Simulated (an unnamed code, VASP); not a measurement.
## CoO: VASP beside the unnamed code

INCAR

```
SYSTEM = CoO
  PREC = Accurate
  ENCUT = 700
  EDIFF = 1E-7
  ISMEAR = -1
  SIGMA = 0.05
  LREAL = .FALSE.
  LASPH = .TRUE.
  NELM = 200
  ALGO = Normal
  ISIF = 3
  LWAVE = .FALSE.
  LCHARG = .FALSE.
  ISPIN = 2
  MAGMOM = 2 0
  LORBIT = 11
  LMAXMIX = 4
  GGA = B5
  ALDAX = 1.0
  AGGAX = 1.0
  AGGAC = 1.0
  ALDAC = 0.0
  IBRION = 2
  NSW = 60
  EDIFFG = -0.01
  GGA_COMPAT = .FALSE.
  NELMIN = 4
```

Contents of KPOINTS:

```
regular mesh
0
G
  11 11 11
  0 0 0
```

File POSCAR:

```
CoO
1.0
    1.5054695445      0.8691832468      2.4399269062
   -1.5054695445      0.8691832468      2.4399269062
    0.0000000000     -1.7383664936      2.4399269062
Co O
1 1
Direct
    0.0000000000      0.0000000000      0.0000000000
    0.5000000000      0.5000000000      0.5000000000
```

File input.yaml:

```yaml
crystal:
  lattice:
    - [1.5054695445, 0.8691832468, 2.4399269062]
    - [-1.5054695445, 0.8691832468, 2.4399269062]
    - [0.0, -1.7383664936, 2.4399269062]
  atoms:
    - { symbol: Co, position: [0.0, 0.0, 0.0], spin: 2.0 }
    - { symbol: O, position: [0.5, 0.5, 0.5] }
hamiltonian:
  xc: blyp
  pseudopotentials: { kind: paw }
magnetization:
  spin_polarized: true
kpoints:
  mp_grid: { grid: [11, 11, 11] }
scf:
  occupations: { method: fermi_dirac, width: 0.05 }
output:
  forces: true
  stress: true
  eigenvalues: true
  write_density: true
  write_potential: true
  elf: true
  volumetric_format: npy
relax:
  f_tol: 0.01
  max_steps: 40
  cell: { stress_tol: 0.05 }
```

Alike in both runs: task relaxation of cell and atoms; functional BLYP; k mesh 11 × 11 × 11; occupations fermi-dirac, width 0.05 eV; collinear spin.

|  | VASP | unnamed code |
| --- | --- | --- |
| version | VASP 6.6.1 | unnamed code |
| potentials or method | VASP PAW PBE potentials, release 64 (Co_sv, O) | unnamed-code PAW |
| plane-wave cutoff (eV) | 700 | 420 |
| valence electrons in the cell | 23 | 23 |

|  | VASP | unnamed code | unnamed code less VASP |
| --- | --- | --- | --- |
| gap on the k mesh at the Fermi level, each at its own relaxed structure (eV) | none | none | - |
| net moment per atom (μB) | 1.43 | 1.45 | +0.015 |
| size of the moment on the site where the two differ most (μB) | 0.29 | 0.32 | +0.029 |
| relaxed volume (Å³/atom) | 9.89 | 9.96 | +0.069 |
| relaxed length of the cell vector where the two differ most in proportion (Å) | 2.991 | 2.993 | +0.0022 |

VASP's potentials were made for PBE, not for BLYP. Site moments also hang on the region over which each program counts them. A gap of «none» marks a metal or a gap that the smearing closes.

Noted on the unnamed code's run: the plane-wave basis is chosen anew once the cell has moved, so the energies of steps on either side of that aren't comparable.

How long it took:

- unnamed code: 41 s of wall time on 2 threads of an Intel Xeon Platinum 8488C (Sapphire Rapids), started by `dft run input.yaml --threads 2 --pin off --max-ram 5632MiB --backend cpu --events-out ev --progress --plain --runs-dir out`.

Each time is that of a single run on a shared host, so it is rough. The unnamed code's time covers its whole relaxation, of 12 steps. The unnamed code was a development build. These times show the scale of the cost.
